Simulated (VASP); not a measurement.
Runs of VASP 6.6.1 on Zr3S2. The structure is that of space group R32 (No. 155), or close to it. The cells are those of the table. 

```tsv
cell	gap on the mesh (eV)	pressure (GPa)	largest force (eV/Å)
a = 4.894 Å, angles 71.7°, 5 atoms	none	(b)	0.06
a = 4.719 Å, angles 70.4°, 5 atoms	none	11.5	0.34
a = 5.007 Å, angles 73.8°, 5 atoms	none	-14.0	0.30
a = 4.588 Å, angles 75.0°, 5 atoms	none	17.2	0.35
a = 4.826 Å, angles 74.9°, 5 atoms	none	(a)	0.15
```

Alike in all rows: task single point; level PBEsol; potentials or basis VASP PAW PBE potentials, release 64 (Zr_sv, S); no spin polarisation; k mesh 12 × 12 × 12; cutoff (eV) 520; smearing gaussian 0.15 eV.

**Question.** Fill in the values left out.

**Answer.** (a) -5.6; (b) -5.8.

Caveats: the PAW data sets were made with another functional, which shifts forces and pressure a little; the cell stands under tension (at least some runs); the stress differs along the axes, from -9 to -4 GPa (at least some runs); the stress differs along the axes, from 6 to 14 GPa (at least some runs); the stress differs along the axes, from 15 to 21 GPa (at least some runs).

A k mesh can miss the band edges, and the runs leave out spin-orbit coupling on Zr.

A gap of «none» marks levels without a gap at the run's occupations.

Timing: 5 timed runs behind this (PBEsol single point; inputs of 5 atoms) took 4.9 to 8.3 min of wall time each (median 5.5 min), on one MPI rank of various AMD EPYC and Intel Xeon processors. Launch command: `mpirun -np 1 vasp_std > vasp.out`. The hosts were shared with other jobs.
